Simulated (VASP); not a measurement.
Write the native input for VASP 6.6.1 that does the following.

```yaml
Task: single point
Functional: PBE
Potentials_or_basis: VASP PAW PBE potentials, release 64 (Rb_sv, Na_pv, O)
Cutoff: 600 eV
k_mesh: 3 × 3 × 2
Occupations: gaussian, width 0.15 eV
Spin: no spin polarisation
Dipole_correction: no
Further_INCAR_settings: ALGO = Normal; EDIFF = 1e-06; NBANDS = 32
```

The structure of Rb3NaO2 lies in POSCAR:

```
Rb3NaO2
1.0
    4.7208752962      0.0000000000      0.0000000000
    0.0000000000      4.7208752962      0.0000000000
    0.0000000000      0.0000000000      6.7681766325
Rb Na O
3 1 2
Direct
    0.5000000000      0.0000000000      1.0010909851
    0.0000000000      0.5000000000      1.0010909851
    0.5000000000      0.5000000000      0.3999921729
    0.0000000000      0.0000000000      0.5681926072
    0.5000000000      0.5000000000      0.7800096607
    0.0000000000      0.0000000000      0.2496226290
```

The cell was generated, and may not be a known phase.

The input as run:

INCAR

```
SYSTEM = Rb3NaO2
  ALGO = Normal
  EDIFF = 1E-6
  ENCUT = 600
  GGA = PE
  GGA_COMPAT = .False.
  ISIF = 2
  ISMEAR = 0
  LASPH = .True.
  LCHARG = .True.
  LELF = .True.
  LREAL = .False.
  LVHAR = .True.
  LWAVE = .False.
  NBANDS = 32
  NELM = 120
  PREC = Accurate
  SIGMA = 0.15
```

KPOINTS

```
k-points
0
Gamma
  3 3 2
  0 0 0
```

Potentials or basis: VASP PAW PBE potentials, release 64 (Rb_sv, Na_pv, O).

The run is started by

```console
$ cat potpaw_PBE.64/Rb_sv/POTCAR potpaw_PBE.64/Na_pv/POTCAR potpaw_PBE.64/O/POTCAR > POTCAR
$ mpirun -np 1 vasp_std > vasp.out
```

Results of the run:

| Property | Result |
| --- | --- |
| Pressure | 0.4 GPa |
| Largest force | 0.036 eV/Å |
| Band gap on the k mesh | 0.92 eV |

Caveat: the k points lie up to 0.46 Å⁻¹ apart.

Run time: 55 s on 1 thread of Intel Xeon 8481C, with other jobs on the host, peak memory 0.28 GiB.
